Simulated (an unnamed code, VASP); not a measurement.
Two plane-wave programs on Sn

File INCAR:

```
  PREC = Accurate
  ENCUT = 600
  EDIFF = 1E-7
  ISMEAR = -1
  SIGMA = 0.03
  LREAL = F
  LASPH = T
  NELM = 80
  ALGO = Normal
  ISIF = 3
  LWAVE = F
  LCHARG = F
  GGA = PE
  IBRION = 2
  NSW = 100
  EDIFFG = -0.005
```

The input KPOINTS:

```
regular mesh
0
Gamma
  15 15 15
```

Contents of POSCAR:

```
Sn
1.0
   -1.6934673112      1.6934673112      1.6934673112
    1.6934673112     -1.6934673112      1.6934673112
    1.6934673112      1.6934673112     -1.6934673112
Sn
1
Direct
    0.0000000000      0.0000000000      0.0000000000
```

Input for the unnamed code:

```yaml
crystal:
  lattice:
    - [-1.6934673112, 1.6934673112, 1.6934673112]
    - [1.6934673112, -1.6934673112, 1.6934673112]
    - [1.6934673112, 1.6934673112, -1.6934673112]
  atoms:
    - { symbol: Sn, position: [0.0, 0.0, 0.0] }
kpoints:
  mp_grid: { grid: [15, 15, 15] }
scf:
  occupations: { method: fermi_dirac, width: 0.03 }
hamiltonian:
  xc: pbe
  pseudopotentials: { kind: paw }
output:
  forces: true
  stress: true
  write_density: true
  write_potential: true
  elf: true
  volumetric_format: npy
relax:
  f_tol: 0.005
  max_steps: 80
  cell: {}
```

Alike in both runs: task relaxation of cell and atoms; functional PBE; k mesh 15 × 15 × 15; occupations fermi-dirac, width 0.03 eV; no spin polarisation.

|  | VASP | unnamed code |
| --- | --- | --- |
| version | VASP 6.6.1 | unnamed code |
| potentials or method | VASP PAW PBE potentials, release 64 (Sn_d) | PAW with the unnamed code's default frozen-core files, scalar-relativistic |
| plane-wave cutoff (eV) | 600 | 420 |
| valence electrons in the cell | 14 | 14 |

```csv
,VASP,unnamed code,unnamed code less VASP
relaxed volume (Å³/atom),27.59,27.57,-0.016
relaxed cell length with the largest relative difference (Å),3.297,3.296,-0.0006
```

Noted on VASP's run: the volume moved by over 15 %.

Time and hardware:

- unnamed code: 17 s of wall time on 1 thread (processor not recorded), started by `dft run input.yaml --threads 1 --pin off --max-ram 2048MiB --backend cpu --events-out ev --progress --plain --runs-dir out`.

Each run was timed once on a host shared with other jobs, which can slow it. The unnamed code's time covers its whole relaxation, of 8 steps. The unnamed code was a development build.
